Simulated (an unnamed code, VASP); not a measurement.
Two plane-wave programs on SnO

```
Sn O
1.0
     3.29771    0.00000    0.00000
     0.00000    5.60372    0.00000
     0.00000    0.00000    3.63816
Sn O
2 2
Cartesian
  0.0000 1.3572 1.9719
  1.6489 4.2465 0.1528
  0.0000 4.9140 2.5758
  1.6489 0.6897 0.7567
```

Alike in both runs: functional PBEsol; dispersion D3(BJ); k mesh 6 × 4 × 6; no spin polarisation.

The unnamed code relaxed the structure, and its values are those at the end. VASP's run is a single point on that final structure, the one shown.

```csv
,VASP,unnamed code
version,VASP 6.6.1,unnamed code
potentials or method,"VASP PAW PBE potentials, release 64 (Sn_d, O_h), cutoff 1340 eV","plane waves, PAW"
occupations,"gaussian, width 0.01 eV",fixed
valence electrons in the cell,40,40
```

```csv
,VASP,unnamed code,unnamed code less VASP
pressure (GPa),0.2,0.0,-0.21
rms of the force components (eV/Å),0.034,0.003,-0.0315
```

VASP's potentials were made for PBE, not for PBEsol.
